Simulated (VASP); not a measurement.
Write the native input for VASP 6.6.1 that does the following.

```
Task                   : single point
Functional             : r2SCAN
Potentials or basis    : VASP PAW PBE potentials, release 64 (In_d, As)
Cutoff                 : 520 eV
k mesh                 : 8 × 8 × 8
Occupations            : gaussian, width 0.01 eV
Spin                   : no spin polarisation
Dipole correction      : no
Further INCAR settings : ALGO = Normal; EDIFF = 1e-07; NBANDS = 16
```

Crystal: InAs.

```
In As
1.0
     0.07636    3.05459    3.05459
     3.05459    0.07636    3.05459
     3.13096    3.13096    0.00000
In As
1 1
Direct
  0.00418 0.00418 0.99582
  0.24582 0.24582 0.25418
```

This cell differs from its parent crystal: shear xy strain +5.0%.

One way to write it, as run:

POSCAR

```
InAs
1.0
    0.0763647618      3.0545904732      3.0545904732
    3.0545904732      0.0763647618      3.0545904732
    3.1309552350      3.1309552350      0.0000000000
In As
1 1
Direct
    0.0041818212      0.0041818212     -0.0041818212
    0.2458181788      0.2458181788      0.2541818212
```

INCAR.step1

```
SYSTEM = InAs
  PREC = Accurate
  ENCUT = 520
  ISMEAR = 0
  SIGMA = 0.01
  LREAL = .False.
  LASPH = .True.
  NELM = 100
  NBANDS = 16
  GGA = PE
  ALGO = Normal
  EDIFF = 1E-4
  LWAVE = .True.
  LCHARG = .False.
```

INCAR.step2

```
SYSTEM = InAs
  PREC = Accurate
  ENCUT = 520
  EDIFF = 1E-7
  ISMEAR = 0
  SIGMA = 0.01
  LREAL = .False.
  LASPH = .True.
  NELM = 100
  ALGO = Normal
  ISIF = 2
  LWAVE = .False.
  LCHARG = .True.
  METAGGA = R2SCAN
  LMIXTAU = .True.
  LELF = .True.
  LVHAR = .True.
  NBANDS = 16
  ISTART = 1
```

KPOINTS

```
regular mesh
0
Gamma
  8 8 8
  0 0 0
```

Potentials or basis: VASP PAW PBE potentials, release 64 (In_d, As).

The run is started by

```sh
$ cat potpaw_PBE.64/In_d/POTCAR potpaw_PBE.64/As/POTCAR > POTCAR
$ cp INCAR.step1 INCAR
$ mpirun -np 1 vasp_std > vasp.out
$ cp INCAR.step2 INCAR
$ mpirun -np 1 vasp_std > vasp.out
```

Results of the run:

```
Pressure               : 0.1 GPa
Largest force          : 0.006 eV/Å
Band gap on the k mesh : 0.06 eV
```

Caveat: the cell differs from its parent crystal (shear xy strain +5.0%); the PAW data sets were made with another functional, which shifts forces and pressure a little; spin-orbit coupling is left out, which moves the levels of the heavy elements.

Wall time 4.9 min on 1 thread of Intel Xeon 8259CL, on a shared host, peak memory 0.26 GiB.
